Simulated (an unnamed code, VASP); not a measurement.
## Two plane-wave programs on BaTiO3

```
Ba Ti O
1.0
    -3.99397    0.00000    0.00000
     0.00000   -3.99397    0.00000
     0.00000    0.00000   13.98231
Ba Ti O
3 3 9
Direct
  0.00000 0.00000 0.78553
  0.00000 0.00000 0.21423
  0.00000 0.00000 0.49988
  0.50000 0.50000 0.07140
  0.50000 0.50000 0.35705
  0.50000 0.50000 0.64271
  0.50000 0.50000 0.21423
  0.50000 0.50000 0.49988
  0.50000 0.50000 0.78553
  0.50000 0.00000 0.07140
  0.50000 0.00000 0.35705
  0.50000 0.00000 0.64271
  0.00000 0.50000 0.07140
  0.00000 0.50000 0.35705
  0.00000 0.50000 0.64271
```

Alike in both runs: task single point; functional r2SCAN; k mesh 7 × 7 × 3; occupations gaussian, width 0.05 eV; no spin polarisation.

```csv
,VASP,unnamed code
version,VASP 6.6.1,unnamed code
potentials or method,"VASP PAW PBE potentials, release 64 (Ba_sv, Ti_sv, O)","scalar-relativistic, plane waves, PAW"
plane-wave cutoff (eV),520,500
valence electrons in the cell,120,120
```

|  | VASP | unnamed code | unnamed code less VASP |
| --- | --- | --- | --- |
| gap on the k mesh at the Fermi level (eV) | 1.66 | 1.69 | +0.025 |
| least direct gap on the mesh (eV) | 1.88 | 1.90 | +0.014 |
| pressure (GPa) | -2.8 | -4.4 | -1.58 |
| traceless stress, the component that is largest in VASP (GPa) | -0.01 | 0.13 | +0.135 |
| rms of the force components (eV/Å) | 0.622 | 0.627 | +0.0049 |

VASP's potentials were made for PBE, not for r2SCAN. Atom by atom the forces differ by 0.033 eV/Å (rms over components).

Neither program's run includes spin-orbit coupling.

Run times:

|  | VASP | unnamed code |
| --- | --- | --- |
| wall time | not given | 42 s |
| run on | 1 core | 2 threads |
| processor | virtual AMD Turin | Arm Neoverse V1 |
| launch command | `mpirun -np 1 vasp_std > vasp.out` | `dft run input.yaml --threads 2 --pin off --max-ram 5120MiB --backend cpu --events-out ev --progress --plain --runs-dir out` |

Each time is that of a single run on a shared host, so it is rough. A run may also have computed things that aren't shown. The unnamed code was a development build. These times show the scale of the cost.
